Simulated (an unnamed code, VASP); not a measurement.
One calculation of Sc, two programs

```
Sc
1.0
     0.00000    2.32726    2.21374
     2.32726    0.00000    2.21374
     2.32726    2.32726    0.00000
Sc
1
Direct
  0.00000 0.00000 0.00000
```

Change from the starting cell: strain +0.025 along x and y, -0.025 along z, atoms carried along.

Alike in both runs: task single point; functional r2SCAN; k mesh 18 × 18 × 18; occupations gaussian, width 0.15 eV; no spin polarisation.

```csv
,VASP,unnamed code
version,VASP 6.6.1,unnamed code
potentials or method,"VASP PAW PBE potentials, release 64 (Sc_sv)","scalar-relativistic, plane waves, PAW"
plane-wave cutoff (eV),520,500
valence electrons in the cell,11,11
```

The unnamed code gave:

| Property | Result |
| --- | --- |
| gap on the k mesh at the Fermi level (eV) | none |
| pressure (GPa) | 2.6 |
| traceless stress, the component that is largest in VASP (GPa) | 0.41 |

Task: Which values does VASP return?

Result: gap on the k mesh at the Fermi level (eV): none; pressure (GPa): 2.8; traceless stress, the component that is largest in VASP (GPa): 0.42.

VASP's potentials were made for PBE, not for r2SCAN. A gap of «none» marks a metal or a gap that the smearing closes.

How long it took:

- unnamed code: 9.9 s of wall time on 1 thread of an Arm Neoverse V2, started by `dft run input.yaml --threads 1 --pin off --max-ram 2560MiB --backend cpu --events-out ev --progress --plain --runs-dir out`.

Each time is that of a single run on a shared host, so it is rough. A time includes anything else that the run computed. The unnamed code was a development build.
